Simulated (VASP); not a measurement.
## GaN: single point with PBE

The system is GaN.

```
Ga N
1.0
    -3.21843    0.00000    0.00000
    -1.60921   -2.78724    0.00000
    -3.62073   -2.09043   10.48606
Ga N
4 4
Direct
  0.21647 0.21647 0.15582
  0.84147 0.84147 0.65582
  0.98730 0.98730 0.90582
  0.36230 0.36230 0.40582
  0.70020 0.70020 0.84418
  0.07520 0.07520 0.34418
  0.59603 0.59603 0.09418
  0.22103 0.22103 0.59418
```

```yaml
Program: VASP 6.6.1
Task: single point
Functional: PBE
Potentials_or_basis: VASP PAW PBE potentials, release 64 (Ga_d, N)
Cutoff: 520 eV
k_mesh: 10 × 10 × 3
Occupations: gaussian, width 0.05 eV
Spin: no spin polarisation
Dipole_correction: no
Further_INCAR_settings: ALGO = Normal; EDIFF = 1e-06; NBANDS = 46
```

```
Pressure               : -0.4 GPa
Largest force          : 1.353 eV/Å
Band gap on the k mesh : 0.74 eV, direct
```

Forces in eV/Å, atoms in the order of the input:
```
Ga   0.178  0.103  0.315
Ga   0.081  0.046 -0.391
Ga   0.567  0.327  0.246
Ga  -0.006 -0.004 -0.283
N    0.403  0.233 -0.543
N   -0.070 -0.040  0.328
N   -1.168 -0.674  0.116
N    0.015  0.009  0.210
```

Stress tensor (GPa, compression positive):
```
-3.73 -1.05 -4.76
-1.05 -2.51 -2.75
-4.76 -2.75  5.11
```

Levels at points of the mesh, in eV from the valence-band top:
| k point | band 33 | band 34 | band 35 | band 36 | band 37 | band 38 | band 39 | band 40 |
| --- | --- | --- | --- | --- | --- | --- | --- | --- |
| (0.00, 0.00, 0.00) | -0.66 | -0.41 | -0.31 | 0.00 | 0.74 | 3.11 | 3.62 | 3.88 |
| (0.50, 0.00, 0.00) | -2.19 | -2.07 | -1.40 | -0.75 | 2.29 | 3.36 | 4.50 | 4.93 |
| (0.50, 0.50, 0.00) | -2.16 | -2.14 | -1.31 | -0.59 | 2.08 | 3.45 | 4.49 | 5.09 |

Wall time 5.3 min on 1 thread of Intel(R) Xeon(R) Platinum 8375C CPU @ 2.90GHz (Ice Lake), with other jobs on the host, peak memory 0.38 GiB.

Caveat: forces of over 1 eV/Å act on the atoms, so gaps and moduli don't describe the material at rest. Expect the measured gap to be larger: semilocal functionals such as PBE lack the derivative discontinuity.
